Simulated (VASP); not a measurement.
Input of a VASP 6.6.1 run:

File INCAR:

```
ALGO = Normal
EDIFF = 1E-6
ENCUT = 600
GGA = PE
GGA_COMPAT = False
ISIF = 2
ISMEAR = -1
LASPH = True
LCHARG = False
LREAL = False
LWAVE = False
NBANDS = 44
NELM = 120
PREC = Accurate
SIGMA = 0.02
```

KPOINTS

```
k-points
0
Gamma
  6 6 5
```

Contents of POSCAR:

```
SiO2
1.0
    4.9727000000      0.0000000000      0.0000000000
    0.0000000000      4.9727000000      0.0000000000
    0.0000000000      0.0000000000      7.0642140000
Si O
4 8
Direct
    0.3023931097      0.3023931097      0.0000000000
    0.1976068903      0.8023931097      0.2500000000
    0.6976068903      0.6976068903      0.5000000000
    0.8023931097      0.1976068903      0.7500000000
    0.2381818070      0.1116801635      0.1813491152
    0.3883198365      0.7381818070      0.4313491152
    0.7618181930      0.8883198365      0.6813491152
    0.6116801635      0.2618181930      0.9313491152
    0.7381818070      0.3883198365      0.5686508848
    0.8883198365      0.7618181930      0.3186508848
    0.2618181930      0.6116801635      0.0686508848
    0.1116801635      0.2381818070      0.8186508848
```

Potentials or basis: VASP PAW PBE potentials, release 64 (Si, O).

The run is started by

```sh
$ cat potpaw_PBE.64/Si/POTCAR potpaw_PBE.64/O/POTCAR > POTCAR
$ mpirun -np 1 vasp_std > vasp.out
```

Problem. What does it give for the pressure?

Solution. 0.8 GPa.

Problem. Predict the largest force.

Solution. 0.030 eV/Å.

Problem. What does it give for the band gap on the k mesh?

Solution. 5.61 eV.

Forces on the atoms (eV/Å):
```
Si   0.021  0.021  0.000
Si  -0.021  0.021  0.000
Si  -0.021 -0.021  0.000
Si   0.021 -0.021  0.000
O   -0.003 -0.013 -0.003
O    0.013 -0.003 -0.003
O    0.003  0.013 -0.003
O   -0.013  0.003 -0.003
O   -0.003  0.013  0.003
O    0.013  0.003  0.003
O    0.003 -0.013  0.003
O   -0.013 -0.003  0.003
```

Caveat: the cell differs from its parent crystal (z stretched by +2 %, then relaxed in part). A k mesh can miss the band edges.

The PBE single point behind this (12 atoms in its input) took 3.9 min (wall time) on one MPI rank of virtual AMD Turin. The host was shared, so the time is rough.
